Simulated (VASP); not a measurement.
# BN (P6_3mc) in VASP: a series of runs

BN is run at these levels: PBE; tasks: single point.

All numbers are computed with VASP 6.6.1; they aren't measurements. Logs are shortened: lines on timing, memory, paths and dates and some standing lists are left out, and cuts for length are marked.

## (1) The cell of the first run

The structure is hexagonal, space group P6_3mc (No. 186). Conventional cell: a = 2.568 Å, b = 2.568 Å, c = 4.179 Å, α = 90.00°, β = 90.00°, γ = 120.00°. B (site symmetry 3m) has 4 N at 1.47 to 1.61 Å within 2.0 Å. N (site symmetry 3m) has 4 B at 1.47 to 1.61 Å within 2.0 Å.

## (2) Single point, PBE

File INCAR:

```
SYSTEM = BN
ALGO = Normal
EDIFF = 1E-6
ENCUT = 600
GGA = PE
GGA_COMPAT = .False.
ISIF = 2
ISMEAR = 0
LASPH = .True.
LCHARG = .True.
LELF = .True.
LREAL = .False.
LVHAR = .True.
LWAVE = .False.
NBANDS = 16
NELM = 120
PREC = Accurate
SIGMA = 0.05
```

File KPOINTS:

```
k-points
0
Gamma
  12 12 6
  0 0 0
```

File POSCAR:

```
BN
1.0
    2.5684090208      0.0000000000      0.0000000000
   -1.2842045104      2.2243074593      0.0000000000
    0.0000000000      0.0000000000      4.1793151586
B N
2 2
Direct
    0.6666666667      0.3333333333      0.9998064452
    0.3333333333      0.6666666667      0.4998064452
    0.6666666667      0.3333333333      0.6488647181
    0.3333333333      0.6666666667      0.1488647181
```

Potentials or basis: VASP PAW PBE potentials, release 64 (B, N).

On the command line:

```console
$ cat potpaw_PBE.64/B/POTCAR potpaw_PBE.64/N/POTCAR > POTCAR
$ mpirun -np 1 vasp_std > vasp.out
```

OUTCAR:

```text
SYSTEM = BN
   EDIFF = 1E-6
   ENCUT = 600
   GGA = PE
   ISIF = 2
   ISMEAR = 0
   LASPH = .True.
   LREAL = .False.
   NELM = 120
   PREC = Accurate

 ion  position               nearest neighbor table
   1  0.667  0.333  1.000-   3 1.47   4 1.61   4 1.61   4 1.61
   2  0.333  0.667  0.500-   4 1.47   3 1.61   3 1.61   3 1.61
   3  0.667  0.333  0.649-   1 1.47   2 1.61   2 1.61   2 1.61
   4  0.333  0.667  0.149-   2 1.47   1 1.61   1 1.61   1 1.61

  LATTYP: Found a hexagonal cell.
 ALAT       =     2.5684090208
 C/A-ratio  =     1.6272000000

  Lattice vectors:

 A1 = (   2.5684090208,   0.0000000000,   0.0000000000)
 A2 = (  -1.2842045104,   2.2243074593,   0.0000000000)
 A3 = (   0.0000000000,   0.0000000000,   4.1793151586)

Analysis of symmetry for initial positions (statically):
=====================================================================
 Subroutine PRICEL returns:
 Original cell was already a primitive cell.

 Routine SETGRP: Setting up the symmetry group for a
 hexagonal supercell.

 Subroutine GETGRP returns: Found 12 space group operations
 (whereof  6 operations were pure point group operations)
 out of a pool of 24 trial point group operations.

The static configuration has the point symmetry C_3v.
 The point group associated with its full space group is C_6v.

Analysis of symmetry for dynamics (positions and initial velocities):
=====================================================================
 Subroutine PRICEL returns:
 Original cell was already a primitive cell.

 Routine SETGRP: Setting up the symmetry group for a
 hexagonal supercell.

 Subroutine GETGRP returns: Found 12 space group operations
 (whereof  6 operations were pure point group operations)
 out of a pool of 24 trial point group operations.

The dynamic configuration has the point symmetry C_3v.
 The point group associated with its full space group is C_6v.

 Subroutine INISYM returns: Found 12 space group operations
 (whereof  6 operations are pure point group operations),
 and found     1 'primitive' translations

----------------------------------------------------------------------------------------

                                     Primitive cell

  volume of cell :      23.8761

  direct lattice vectors                    reciprocal lattice vectors
     2.568409021  0.000000000  0.000000000     0.389346086  0.224789068  0.000000000
    -1.284204510  2.224307459  0.000000000     0.000000000  0.449578135  0.000000000
     0.000000000  0.000000000  4.179315159     0.000000000  0.000000000  0.239273652

  length of vectors
     2.568409021  2.568409021  4.179315159     0.449578135  0.449578135  0.239273652

  position of ions in fractional coordinates (direct lattice)
     0.666666667  0.333333333  0.999806445
     0.333333333  0.666666667  0.499806445
     0.666666667  0.333333333  0.648864718
     0.333333333  0.666666667  0.148864718

  ion indices of the primitive-cell ions
   primitive index   ion index
                 1           1
                 2           2
                 3           3
                 4           4

----------------------------------------------------------------------------------------

 KPOINTS: k-points

Automatic generation of k-mesh.
 Grid dimensions read from file:
 generate k-points for:   12   12    6

 Generating k-lattice:

  Cartesian coordinates                     Fractional coordinates (reciprocal lattice)
     0.032445507  0.018732422  0.000000000     0.083333333  0.000000000  0.000000000
     0.000000000  0.037464845  0.000000000     0.000000000  0.083333333  0.000000000
     0.000000000  0.000000000  0.039878942     0.000000000  0.000000000  0.166666667

  Length of vectors
     0.037464845  0.037464845  0.039878942

  Shift w.r.t. Gamma in fractional coordinates (k-lattice)
     0.000000000  0.000000000  0.000000000

 Subroutine IBZKPT returns following result:
 ===========================================

 Found     76 irreducible k-points:

 Following reciprocal coordinates:
            Coordinates               Weight
  0.000000  0.000000  0.000000      1.000000
  0.083333 -0.000000  0.000000      6.000000
  0.166667 -0.000000  0.000000      6.000000
  0.250000 -0.000000  0.000000      6.000000
  0.333333 -0.000000  0.000000      6.000000
  0.416667 -0.000000  0.000000      6.000000
[... 16 lines left out ...]
  0.250000 -0.000000  0.166667     12.000000
  0.333333 -0.000000  0.166667     12.000000
 [... further k-points ...]
   k-points           NKPTS =     76   k-points in BZ     NKDIM =     76   number of bands    NBANDS=     16
   number of dos      NEDOS =    301   number of ions     NIONS =      4
   total plane-waves  NPLWV =  20736
   dimension x,y,z NGX =    24 NGY =   24 NGZ =   36
   dimension x,y,z NGXF=    48 NGYF=   48 NGZF=   72
   ions per type =               2   2
   NGX,Y,Z   is equivalent  to a cutoff of  15.53, 15.53, 14.32 a.u.
   NGXF,Y,Z  is equivalent  to a cutoff of  31.07, 31.07, 28.64 a.u.
 SYSTEM =  BN
   PREC   = accura    normal or accurate (medium, high low for compatibility)
   ISTART =      0    job   : 0-new  1-cont  2-samecut
   ICHARG =      2    charge: 1-file 2-atom 10-const
   ISPIN  =      1    spin polarized calculation?
   LNONCOLLINEAR =      F non collinear calculations
   LSORBIT =      F    spin-orbit coupling
   LASPH  =      T    aspherical Exc in radial PAW
   ENCUT  =  600.0 eV  44.10 Ry    6.64 a.u.   5.13  5.13  8.35*2*pi/ulx,y,z
   NELM   =    120;   NELMIN=  2; NELMDL= -5     # of ELM steps
   EDIFF  = 0.1E-05   stopping-criterion for ELM
   LREAL  =      F    real-space projection
   EDIFFG = 0.1E-04   stopping-criterion for IOM
   NSW    =      0    number of steps for IOM
   IBRION =     -1    ionic relax: 0-MD 1-quasi-New 2-CG
   NFREE  =      0    steps in history (QN), initial steepest desc. (CG)
   ISIF   =      2    stress and relaxation
   ISYM   =      2    0-nonsym 1-usesym 2-fastsym
   POTIM  = 0.5000    time-step for ionic-motion
   TEBEG  =    0.0;   TEEND  =   0.0 temperature during run
   PSTRESS=    0.0 pullay stress
   NELECT =      16.0000    total number of electrons
   NUPDOWN=      -1.0000    fix difference up-down
   EMIN   =  10.00;   EMAX   =-10.00  energy-range for DOS
   EFERMI =   0.00;   METHOD = LEGACY
   ISMEAR =     0;   SIGMA  =   0.05  broadening in eV -4-tet -1-fermi 0-gaus
   EFERMI_NEDOS =   21; number of points for ismear=-14 and -15
   IALGO  =     38    algorithm
   IMIX   =      4    mixing-type and parameters
     AMIX     =   0.40;   BMIX     =  1.00
     AMIX_MAG =   1.60;   BMIX_MAG =  1.00
  volume/ion in A,a.u.               =       5.97        40.28
  Fermi-wavevector in a.u.,A,eV,Ry     =   1.432606  2.707233 27.924055  2.052360
  Thomas-Fermi vector in A             =   2.552215
   LORBIT       =      0    0 simple, 1 ext, 2 COOP (PROOUT), +10 PAW based schemes
   GGA     = PE    functional components
   LHFCALC =     F    Hartree Fock is set to
   AEXX    =    0.0000 exact exchange contribution
   IVDW    =     0    specifies the selected vdW correction
   LEPSILON=     F    determine dielectric tensor
   LRPA    =     F    only Hartree local field effects (RPA)
 non-spin polarized calculation
 Gauss-broadening in eV      SIGMA  =   0.05
  energy-cutoff  :      600.00
  volume of cell :       23.88
 maximum number of plane-waves:       808
 NGX is ok and might be reduce to    24

 number of electron      16.0000001 magnetization

 Free energy of the ion-electron system (eV)
  ---------------------------------------------------
  ext. energy  EPLUGINS =         0.00000000
  ---------------------------------------------------
  free energy    TOTEN  =       -34.55044076 eV

  energy without entropy =      -34.55044076  energy(sigma->0) =      -34.55044076

 E-fermi :   8.0617     XC(G=0): -12.7616

 val. band max:        7.8672799662   @ k =   0.0000   0.0000   0.0000
 cond. band min:      11.5811370076   @ k =   0.3333   0.3333   0.0000
 fundamental gap:      3.7138570414
 Fermi energy:         8.0617114050

 k-point     1 :       0.0000    0.0000    0.0000
  band No.  band energies     occupation
      1     -12.8663      2.00000
      2      -8.6949      2.00000
      3      -3.6006      2.00000
      4       5.3729      2.00000
      5       5.3729      2.00000
      6       6.0824      2.00000
[... 8 lines left out ...]
     15      19.4994      0.00000
     16      23.8050      0.00000

 k-point     2 :       0.0833   -0.0000    0.0000
  band No.  band energies     occupation
      1     -12.7178      2.00000
      2      -8.5818      2.00000
      3      -3.4603      2.00000
      4       4.6821      2.00000
      5       5.0996      2.00000
      6       5.9123      2.00000
[... 8 lines left out ...]
     15      19.9019      0.00000
     16      23.5428      0.00000

 k-point     3 :       0.1667   -0.0000    0.0000
  band No.  band energies     occupation
      1     -12.2771      2.00000
      2      -8.2601      2.00000
      3      -3.0447      2.00000
      4       3.0300      2.00000
      5       4.4596      2.00000
      6       5.3218      2.00000
[... 8 lines left out ...]
     15      20.9364      0.00000
     16      22.9145      0.00000

 k-point     4 :       0.2500   -0.0000    0.0000
  band No.  band energies     occupation
      1     -11.5623      2.00000
      2      -7.7970      2.00000
      3      -2.3735      2.00000
      4       1.0911      2.00000
      5       3.7439      2.00000
      6       3.9554      2.00000
[... 8 lines left out ...]
     15      22.2472      0.00000
     16      23.1900      0.00000

 k-point     5 :       0.3333   -0.0000    0.0000
  band No.  band energies     occupation
      1     -10.6166      2.00000
      2      -7.3649      2.00000
      3      -1.5034      2.00000
      4      -0.6160      2.00000
      5       2.2985      2.00000
      6       3.1417      2.00000
[... 8 lines left out ...]
     15      23.4802      0.00000
     16      23.8760      0.00000

 k-point     6 :       0.4167   -0.0000    0.0000
  band No.  band energies     occupation
      1      -9.5566      2.00000
      2      -7.3024      2.00000
      3      -1.7053      2.00000
      4      -0.4736      2.00000
      5       0.9018      2.00000
      6       2.7504      2.00000
[... 8 lines left out ...]
     15      24.0270      0.00000
     16      24.3413      0.00000
[... 267 lines left out ...]
 k-point    21 :       0.0833   -0.0000    0.1667
  band No.  band energies     occupation
      1     -12.5521      2.00000
      2      -9.1475      2.00000
      3      -2.6290      2.00000
      4       4.8135      2.00000
      5       5.2369      2.00000
      6       5.2517      2.00000
[... 8 lines left out ...]
     15      19.5354      0.00000
     16      23.2894      0.00000

 k-point    22 :       0.1667   -0.0000    0.1667
  band No.  band energies     occupation
      1     -12.1139      2.00000
      2      -8.7959      2.00000
      3      -2.2702      2.00000
      4       3.1836      2.00000
      5       4.6071      2.00000
      6       4.6888      2.00000
[... 8 lines left out ...]
     15      20.5609      0.00000
     16      23.0017      0.00000

 k-point    23 :       0.2500   -0.0000    0.1667
  band No.  band energies     occupation
      1     -11.4042      2.00000
      2      -8.2709      2.00000
      3      -1.7477      2.00000
      4       1.3153      2.00000
      5       3.3441      2.00000
      6       3.8998      2.00000
[... 8 lines left out ...]
     15      21.8437      0.00000
     16      23.2270      0.00000

 k-point    24 :       0.3333   -0.0000    0.1667
  band No.  band energies     occupation
      1     -10.4687      2.00000
      2      -7.7199      2.00000
      3      -1.4944      2.00000
      4       0.0535      2.00000
      5       1.6997      2.00000
      6       3.3026      2.00000
[... 8 lines left out ...]
     15      23.0221      0.00000
     16      23.9203      0.00000

 [... further k-points ...]

------------------------ aborting loop because EDIFF is reached ----------------------------------------

  FORCE on cell =-STRESS in cart. coord.  units (eV):
  Direction    XX          YY          ZZ          XY          YZ          ZX
  --------------------------------------------------------------------------------------
  -------------------------------------------------------------------------------------
  Total       -0.7638611     -0.7638611      3.1397688      0.0000000      0.0000000      0.0000000
  in kB      -51.2579080    -51.2579080    210.6901004      0.0000000      0.0000000      0.0000000
  external PRESSURE =      36.0580948 kB  Pullay stress =       0.0000000 kB

 VOLUME and BASIS-vectors are now :
 -----------------------------------------------------------------------------
  energy-cutoff  :      600.00
  volume of cell :       23.88
      direct lattice vectors                 reciprocal lattice vectors
     2.568409021  0.000000000  0.000000000     0.389346086  0.224789068  0.000000000
    -1.284204510  2.224307459  0.000000000     0.000000000  0.449578135  0.000000000
     0.000000000  0.000000000  4.179315159     0.000000000  0.000000000  0.239273652

 POSITION                                       TOTAL-FORCE (eV/Angst)
 -----------------------------------------------------------------------------------
      1.28420      0.74144      4.17851        -0.000000      0.000000      2.957143
     -0.00000      1.48287      2.08885         0.000000     -0.000000      2.957143
      1.28420      0.74144      2.71181         0.000000      0.000000     -2.957143
     -0.00000      1.48287      0.62215        -0.000000     -0.000000     -2.957143
 -----------------------------------------------------------------------------------
    total drift:                                0.000000     -0.000000      0.000014

  FREE ENERGIE OF THE ION-ELECTRON SYSTEM (eV)
  ---------------------------------------------------
  free  energy   TOTEN  =       -34.5504407640 eV

  energy  without entropy=      -34.5504407640  energy(sigma->0) =      -34.55044076
```

It took 24 s on 1 thread of Intel Xeon 8481C, shared host; peak memory 0.16 GiB.

Results:

```
Free energy            : -34.5504 eV
Pressure               : 3.6 GPa
Largest force          : 2.957 eV/Å
Band gap on the k mesh : 3.71 eV (least direct gap 7.31 eV)
```

Forces on the atoms (eV/Å):
```
B    0.000  0.000  2.957
B    0.000  0.000  2.957
N    0.000  0.000 -2.957
N    0.000  0.000 -2.957
```

Caveat: the cell differs from its parent crystal (atoms shifted along a free coordinate, c/a of the conventional cell at fixed volume 1.6272); the stress differs along the axes, from -5 to 21 GPa; forces of over 1 eV/Å act on the atoms, so gaps and moduli don't describe the material at rest. A k mesh can miss the band edges.

## (3) Single point, PBE (5.97 Å³/atom, c/a of the conventional cell at fixed volume 1.6801)

File INCAR:

```
SYSTEM = BN
ALGO = Normal
EDIFF = 1E-6
ENCUT = 600
GGA = PE
GGA_COMPAT = .FALSE.
ISIF = 2
ISMEAR = 0
LASPH = .TRUE.
LCHARG = .FALSE.
LREAL = .FALSE.
LWAVE = .FALSE.
NBANDS = 16
NELM = 120
PREC = Accurate
SIGMA = 0.05
```

File KPOINTS:

```
k-points
0
G
  12 12 6
  0 0 0
```

File POSCAR:

```
BN
1.0
    2.5411645480      0.0000000000      0.0000000000
   -1.2705822740      2.2007130538      0.0000000000
    0.0000000000      0.0000000000      4.2694105571
B N
2 2
Direct
    0.6666666667      0.3333333333      0.9998064452
    0.3333333333      0.6666666667      0.4998064452
    0.6666666667      0.3333333333      0.6251935548
    0.3333333333      0.6666666667      0.1251935548
```

Potentials or basis: VASP PAW PBE potentials, release 64 (B, N).

On the command line:

```console
$ cat potpaw_PBE.64/B/POTCAR potpaw_PBE.64/N/POTCAR > POTCAR
$ mpirun -np 1 vasp_std > vasp.out
```

It took 21 s on 1 thread of Intel Xeon (Emerald Rapids), shared host; peak memory 0.15 GiB.

Results (log left out):

```yaml
Free_energy: -34.8281 eV
Pressure: 0.0 GPa
Band_gap_on_the_k_mesh: 5.15 eV (least direct gap 8.03 eV)
```

Stress tensor (GPa, compression positive):
```
 4.99  0.00  0.00
 0.00  4.99  0.00
 0.00  0.00 -9.94
```

Levels at points of the mesh, in eV from the valence-band top:
| k point | band 5 | band 6 | band 7 | band 8 | band 9 | band 10 | band 11 | band 12 |
| --- | --- | --- | --- | --- | --- | --- | --- | --- |
| (0.00, 0.00, 0.00) | -1.99 | -0.32 | 0.00 | 0.00 | 8.03 | 8.47 | 8.47 | 9.71 |
| (0.50, 0.00, 0.00) | -6.83 | -4.85 | -4.33 | -2.15 | 6.83 | 7.83 | 10.66 | 11.43 |
| (0.00, 0.00, 0.50) | -1.10 | -1.10 | -1.10 | -1.10 | 9.60 | 9.60 | 9.97 | 9.97 |
| (0.50, 0.00, 0.50) | -3.70 | -3.70 | -3.61 | -3.61 | 6.50 | 6.50 | 9.90 | 9.90 |

Caveat: the cell differs from its parent crystal (c/a of the conventional cell at fixed volume 1.6801); the stress differs along the axes, from -10 to 5 GPa. A k mesh can miss the band edges.
